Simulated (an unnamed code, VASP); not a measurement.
# Two plane-wave programs on WSe2

File INCAR:

```
SYSTEM = WSe2
ALGO = Normal
EDIFF = 1E-6
ENCUT = 520
GGA = PE
GGA_COMPAT = .False.
ISIF = 2
ISMEAR = -1
LASPH = .True.
LCHARG = .True.
LMAXMIX = 4
LORBIT = 11
LORBMOM = .True.
LREAL = .False.
LSORBIT = .True.
LVHAR = .True.
LWAVE = .False.
MAGMOM = 0 0 0 0 0 0 0 0 0
NBANDS = 39
NELM = 150
PREC = Accurate
SIGMA = 0.02
```

KPOINTS

```
k-points
0
Gamma
  10 10 10
  0 0 0
```

The input POSCAR:

```
WSe2
1.0
    1.6510739551      0.9532479924      6.5796479690
   -1.6510739551      0.9532479924      6.5796479690
    0.0000000000     -1.9064959848      6.5796479690
W Se
1 2
Direct
   -0.0000183143     -0.0000183143     -0.0000183143
    0.4176504313      0.4176504313      0.4176504313
    0.2490345496      0.2490345496      0.2490345496
```

Input for the unnamed code:

```yaml
crystal:
  lattice:
    - [1.6510739551, 0.9532479924, 6.579647969]
    - [-1.6510739551, 0.9532479924, 6.579647969]
    - [0.0, -1.9064959848, 6.579647969]
  atoms:
    - { symbol: W, position: [-1.83143e-05, -1.83143e-05, -1.83143e-05] }
    - { symbol: Se, position: [0.4176504313, 0.4176504313, 0.4176504313] }
    - { symbol: Se, position: [0.2490345496, 0.2490345496, 0.2490345496] }
kpoints:
  mp_grid: { grid: [10, 10, 10] }
  band_path:
    path:
      - [0.0, 0.0, 0.0]
      - [-0.5, -0.5, -0.5]
      - [-0.5, -0.1806598081, -0.8193401919]
      - [-0.1806598081, 0.1806598081, -0.5]
      - [0.0, 0.0, -0.5]
      - [0.0, 0.340329904, -0.340329904]
      - [-0.340329904, 0.0, -0.659670096]
      - [-0.5, 0.0, -0.5]
      - [0.0, 0.182292, -0.184896]
      - [-0.1625938273, 0.1625938273, -0.5]
    npoints: 1
hamiltonian:
  xc: pbe
scf:
  occupations: { method: fermi_dirac, width: 0.02 }
  n_extra_bands: 8
magnetization:
  noncollinear: true
  spin_orbit: true
output:
  forces: true
  stress: true
  eigenvalues: true
```

Alike in both runs: task single point; functional PBE; k mesh 10 × 10 × 10; occupations fermi-dirac, width 0.02 eV; non-collinear spin, spin-orbit coupling.

|  | VASP | unnamed code |
| --- | --- | --- |
| version | VASP 6.6.1 | unnamed code |
| potentials or method | VASP PAW PBE potentials, release 64 (W_sv, Se) | plane waves, PAW |
| plane-wave cutoff (eV) | 520 | 420 |
| valence electrons in the cell | 26 | 46 |

The unnamed code gave:

```
pressure (GPa)                                                : 3.3
traceless stress, the component that is largest in VASP (GPa) : 1.09
rms of the force components (eV/Å)                            : 0.132
```

Problem. Estimate VASP's values.

Solution. Pressure (GPa): 3.9; traceless stress, the component that is largest in VASP (GPa): 1.12; rms of the force components (eV/Å): 0.166.

Atom by atom the forces differ by 0.034 eV/Å (rms over components). VASP's potentials hold 26 valence electrons a cell and the unnamed code's 46, so a difference there can come from the potentials and not from the codes.

Run times:

- unnamed code: 80 s of wall time on 2 threads of an Arm Neoverse V1, started by `dft run input.yaml --threads 2 --pin off --max-ram 2211MiB --backend cpu --events-out ev --progress --plain --runs-dir out`.

Each run was timed once on a shared host, so it is rough. A run may also have computed things that aren't shown. The unnamed code was a development build. These times show the scale of the cost.
